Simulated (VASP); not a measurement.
# Pb7F16 (a cell with a defect) in VASP: electric field gradients with PBE

Aim: the electric field gradients of Pb7F16 (a cell with a defect) with PBE.

All numbers are computed with VASP 6.6.1; they aren't measurements. Logs are shortened: lines on timing, memory, paths and dates and some standing lists are left out, and cuts for length are marked.

## 1. The cell of the first run

The cell holds a defect, 23 atoms: a = 8.570 Å, b = 9.980 Å, c = 7.513 Å, α = 56.57°, β = 76.40°, γ = 47.03°.

## 2. Electric field gradients, PBE

Contents of INCAR:

```
SYSTEM = Pb7F16
ALGO     = Normal         ! electronic algorithm
EDIFF    = 1E-8           ! SCF threshold, eV
ENCUT    = 520            ! plane-wave cutoff, eV
GGA      = PE             ! functional
ISIF     = 2              ! what is computed and relaxed
ISMEAR   = -1             ! smearing method
LASPH    = .True.         ! aspherical terms in the spheres
LCHARG   = .False.        ! write CHGCAR
LEFG     = .True.       
LREAL    = Auto         
LUSENCCL = .False.      
LWAVE    = .False.        ! write WAVECAR
NBANDS   = 122            ! bands
NELECT   = 212.0        
NELM     = 100            ! most SCF steps
PREC     = Accurate       ! precision mode
SIGMA    = 0.01           ! smearing width, eV
```

Contents of KPOINTS:

```
k-points
0
Gamma
  4 4 4
  0 0 0
```

Contents of POSCAR:

```
Pb7F16
1.0
    0.0000000000      3.8909800000      7.6357400000
    6.4268900000      0.0000000000      7.6357400000
    6.4268900000      3.8909800000      0.0000000000
Pb F
7 16
Direct
    0.5485000000      0.5545000000      0.2015000000
    0.4515000000      0.4455000000      0.7985000000
    0.9515000000      0.9455000000      0.2985000000
    0.0545000000      0.5485000000      0.1955000000
    0.5545000000      0.0485000000      0.6955000000
    0.4455000000      0.9515000000      0.3045000000
    0.9455000000      0.4515000000      0.8045000000
    0.3465000000      0.7385000000      0.4035000000
    0.8465000000      0.2385000000      0.9035000000
    0.1535000000      0.7615000000      0.0965000000
    0.6535000000      0.2615000000      0.5965000000
    0.2385000000      0.3465000000      0.0115000000
    0.7385000000      0.8465000000      0.5115000000
    0.2615000000      0.1535000000      0.4885000000
    0.7615000000      0.6535000000      0.9885000000
    0.5065000000      0.3075000000      0.2435000000
    0.0065000000      0.8075000000      0.7435000000
    0.9935000000      0.1925000000      0.2565000000
    0.4935000000      0.6925000000      0.7565000000
    0.8075000000      0.5065000000      0.4425000000
    0.3075000000      0.0065000000      0.9425000000
    0.6925000000      0.9935000000      0.0575000000
    0.1925000000      0.4935000000      0.5575000000
```

Potentials or basis: VASP PAW PBE potentials, release 64 (Pb_d, F).

Started as:

```bash
cat potpaw_PBE.64/Pb_d/POTCAR potpaw_PBE.64/F/POTCAR > POTCAR
mpirun -np 1 vasp_std > vasp.out
```

OUTCAR:

```text
SYSTEM = Pb7F16
   EDIFF = 1E-8
   ENCUT = 520
   GGA = PE
   ISIF = 2
   ISMEAR = -1
   LASPH = .True.
   LREAL = Auto
   NELECT = 212.0
   NELM = 100
   PREC = Accurate

 ion  position               nearest neighbor table
   1  0.548  0.554  0.202-   8 2.48  15 2.49  11 2.51  10 2.51  16 2.57  20 2.81  21 2.81  18 2.84
                            19 2.84   7 3.92   6 3.92   2 4.01   3 4.01   3 4.13   2 4.13
   2  0.452  0.446  0.798-  11 2.48  12 2.49   8 2.51   9 2.51  19 2.57  22 2.81  23 2.81  17 2.84
                            16 2.84   3 3.89   3 3.89   5 3.92   4 3.92   1 4.01   1 4.13
   3  0.952  0.946  0.298-  10 2.48  13 2.49   8 2.51   9 2.51  18 2.57  22 2.81  23 2.81  17 2.84
                            16 2.84   2 3.89   2 3.89   5 3.92   4 3.92   1 4.01   1 4.13
   4  0.054  0.548  0.196-  12 2.48  10 2.49  14 2.51  15 2.51  20 2.57  17 2.81  16 2.81  22 2.84
                            23 2.84   5 3.89   5 3.89   3 3.92   2 3.92   6 4.01   7 4.01   6 4.13
   5  0.554  0.048  0.696-  13 2.48  11 2.49  14 2.51  15 2.51  21 2.57  17 2.81  16 2.81  22 2.84
                            23 2.84   4 3.89   4 3.89   3 3.92   2 3.92   7 4.01   6 4.01   7 4.13
   6  0.446  0.952  0.304-  14 2.48   8 2.49  13 2.51  12 2.51  22 2.57  19 2.81  18 2.81  21 2.84
                            20 2.84   7 3.89   7 3.89   1 3.92   5 4.01   4 4.01   4 4.13   5 4.13
   7  0.946  0.452  0.804-  15 2.48   9 2.49  13 2.51  12 2.51  23 2.57  19 2.81  18 2.81  21 2.84
                            20 2.84   6 3.89   6 3.89   1 3.92   4 4.01   5 4.01   5 4.13   4 4.13
   8  0.346  0.739  0.404-   1 2.48   6 2.49   3 2.51   2 2.51
   9  0.846  0.239  0.904-   7 2.49   3 2.51   2 2.51
  10  0.154  0.761  0.096-   3 2.48   4 2.49   1 2.51
  11  0.654  0.261  0.596-   2 2.48   5 2.49   1 2.51
  12  0.239  0.346  0.011-   4 2.48   2 2.49   6 2.51   7 2.51
  13  0.739  0.846  0.511-   5 2.48   3 2.49   6 2.51   7 2.51
  14  0.261  0.154  0.489-   6 2.48   5 2.51   4 2.51
  15  0.761  0.654  0.989-   7 2.48   1 2.49   5 2.51   4 2.51
  16  0.507  0.307  0.243-   1 2.57   4 2.81   5 2.81   2 2.84   3 2.84
  17  0.007  0.807  0.743-   4 2.81   5 2.81   2 2.84   3 2.84
  18  0.993  0.193  0.257-   3 2.57   6 2.81   7 2.81   1 2.84
  19  0.493  0.693  0.757-   2 2.57   6 2.81   7 2.81   1 2.84
  20  0.807  0.507  0.443-   4 2.57   1 2.81   6 2.84   7 2.84
  21  0.307  0.007  0.943-   5 2.57   1 2.81   6 2.84   7 2.84
  22  0.693  0.993  0.057-   6 2.57   3 2.81   2 2.81   5 2.84   4 2.84
  23  0.193  0.493  0.557-   7 2.57   3 2.81   2 2.81   5 2.84   4 2.84

  LATTYP: Found a face centered orthorhombic cell.
 ALAT       =     7.7819600000
 B/A-ratio  =     1.6517406926
 C/A-ratio  =     1.9624207783

  Lattice vectors:

 A1 = (   6.4268900000,   0.0000000000,  -7.6357400000)
 A2 = (   0.0000000000,   3.8909800000,  -7.6357400000)
[... 3136 lines left out ...]
  Total       16.5730948     16.2161680     15.3764759      0.0000000      0.0000000      0.5841059
  in kB       69.5301558     68.0327185     64.5099050      0.0000000      0.0000000      2.4505365
  external PRESSURE =      67.3575931 kB  Pullay stress =       0.0000000 kB

 VOLUME and BASIS-vectors are now :
 -----------------------------------------------------------------------------
  energy-cutoff  :      520.00
  volume of cell :      381.89
      direct lattice vectors                 reciprocal lattice vectors
     0.000000000  3.890980000  7.635740000    -0.077798126  0.128502331  0.065481538
     6.426890000  0.000000000  7.635740000     0.077798126 -0.128502331  0.065481538
     6.426890000  3.890980000  0.000000000     0.077798126  0.128502331 -0.065481538

 POSITION                                       TOTAL-FORCE (eV/Angst)
 -----------------------------------------------------------------------------------
      4.85873      2.91823      8.42222        -0.044470     -0.000000     -0.284358
      7.99505      4.86372      6.84926        -0.169388      0.225032      0.889076
      7.99505      4.86373     14.48500        -0.169388     -0.225032      0.889076
      4.78161      0.97274      4.60435         0.220588      0.063040      0.170668
      4.78161      4.86373      4.60435         0.220588     -0.063040      0.170668
      8.07217      2.91824     10.66713         0.434081     -0.000000     -0.648696
[... 15 lines left out ...]
      6.75466      2.91824     12.87386         0.019458     -0.000000     -0.404003
      6.75466      2.91824      5.23812        -0.142104     -0.000000     -0.247387
 -----------------------------------------------------------------------------------
    total drift:                                0.004970     -0.000007      0.005926

  FREE ENERGIE OF THE ION-ELECTRON SYSTEM (eV)
  ---------------------------------------------------
  free  energy   TOTEN  =       -99.7837475896 eV

  energy  without entropy=      -99.7837475896  energy(sigma->0) =      -99.78374759

 Electric field gradients (V/A^2)
---------------------------------------------------------------------
 ion       V_xx      V_yy      V_zz      V_xy      V_xz      V_yz
---------------------------------------------------------------------
   1      25.343    25.004   -50.348    -0.001    40.019     0.000
   2     -11.665    47.107   -35.442    14.476    20.572   -34.943
   3     -11.665    47.107   -35.442   -14.478    20.572    34.943
   4      38.526    44.175   -82.700     4.862   -17.240    24.744
   5      38.526    44.175   -82.701    -4.862   -17.240   -24.745
   6     -30.387    48.076   -17.690    -0.000   -21.423    -0.000
[... 15 lines left out ...]
  22      -4.356     3.124     1.232     0.001    18.055    -0.001
  23      -5.342     0.442     4.899     0.001    14.140    -0.001
---------------------------------------------------------------------

 Electric field gradients after diagonalization (V/A^2)
 (convention: |V_zz| > |V_xx| > |V_yy|)
----------------------------------------------------------------------
 ion       V_xx      V_yy      V_zz     asymmetry (V_yy - V_xx)/ V_zz
----------------------------------------------------------------------
   1      42.578    25.004   -67.582       0.260
   2     -60.439    -0.108    60.547       0.996
   3     -60.440    -0.108    60.548       0.996
   4      49.136    40.700   -89.836       0.094
   5      49.136    40.700   -89.836       0.094
   6     -46.382    -1.694    48.076       0.930
[... 15 lines left out ...]
  22      16.708     3.124   -19.831       0.685
  23      14.818     0.442   -15.260       0.942
----------------------------------------------------------------------

           NMR quadrupolar parameters

 Cq : quadrupolar parameter    Cq=e*Q*V_zz/h
 eta: asymmetry parameters     (V_yy - V_xx)/ V_zz
 Q  : nuclear electric quadrupole moment in mb (millibarn)
----------------------------------------------------------------------
 ion       Cq(MHz)       eta       Q (mb)
----------------------------------------------------------------------
   1      -0.163       0.260       1.000
   2       0.146       0.996       1.000
   3       0.146       0.996       1.000
   4      -0.217       0.094       1.000
   5      -0.217       0.094       1.000
   6       0.116       0.930       1.000
[... 15 lines left out ...]
  22      -0.048       0.685       1.000
  23      -0.037       0.942       1.000
----------------------------------------------------------------------
```

Run time: 14 min. Hardware: 1 × NVIDIA H100 80GB with 1 thread of AMD EPYC 7R13 (Zen 3), shared host; peak memory 2 GiB.

What came out:

```yaml
Free_energy: -99.7837 eV
Largest_force: 1.354 eV/Å
Largest_electric_field_gradient_by_atom: Pb -67.6, +60.5, -89.8, +48.1, -78.3 (each value once); F +15.9, -47.7, -45.4, +13.1, -30.5, +13.8, +15.2, -54.8, -31.8, +22.6, -19.8, -15.3 (each value once) V/Å²
```

Forces in eV/Å, atoms in the order of the input:
```
Pb  -0.044  0.000 -0.284
Pb  -0.169  0.225  0.889
Pb  -0.169 -0.225  0.889
Pb   0.221  0.063  0.171
Pb   0.221 -0.063  0.171
Pb   0.434  0.000 -0.649
Pb  -0.729  0.000 -1.141
F   -0.068  0.000 -0.393
F    0.584  0.000 -0.471
F    0.323  0.527  0.025
F    0.323 -0.527  0.025
F    0.039  0.075 -0.462
F    0.039 -0.075 -0.462
F   -0.271  0.000  0.795
F   -0.093  0.000  0.496
F   -0.214  0.000  0.038
F   -0.503  0.000 -0.561
F   -0.394 -0.404  0.043
F   -0.394  0.404  0.043
F    0.494 -0.503  0.745
F    0.494  0.503  0.745
F    0.019  0.000 -0.404
F   -0.142  0.000 -0.247
```

Electric field gradients, principal values (V/Å²):
| atom | least | middle | greatest (by size) |
| --- | --- | --- | --- |
| 1 Pb | 25.004 | 42.578 | -67.582 |
| 2 Pb | -0.108 | -60.439 | 60.547 |
| 3 Pb | -0.108 | -60.440 | 60.548 |
| 4 Pb | 40.700 | 49.136 | -89.836 |
| 5 Pb | 40.700 | 49.136 | -89.836 |
| 6 Pb | -1.694 | -46.382 | 48.076 |
| 7 Pb | 35.287 | 42.976 | -78.263 |
| 8 F | -6.859 | -9.054 | 15.913 |
| 9 F | 9.589 | 38.062 | -47.651 |
| 10 F | 17.416 | 27.992 | -45.407 |
| 11 F | 17.413 | 27.988 | -45.401 |
| 12 F | -3.628 | -9.514 | 13.141 |
| 13 F | -3.629 | -9.511 | 13.140 |
| 14 F | 3.407 | 27.093 | -30.500 |
| 15 F | -4.578 | -9.266 | 13.844 |
| 16 F | -1.380 | -13.789 | 15.169 |
| 17 F | 20.690 | 34.091 | -54.781 |
| 18 F | 4.715 | 27.095 | -31.810 |
| 19 F | 4.727 | 27.093 | -31.820 |
| 20 F | -3.369 | -19.245 | 22.614 |
| 21 F | -3.369 | -19.245 | 22.615 |
| 22 F | 3.124 | 16.708 | -19.831 |
| 23 F | 0.442 | 14.818 | -15.260 |

Caveat: the cell carries a net charge on a neutralising background, which shifts energy and pressure; the cell is charged against a uniform background, so pressure and absolute levels hang on convention; without QUAD_EFG the Cq values of the log hold for a quadrupole moment of 1 mb, not for the nuclei.
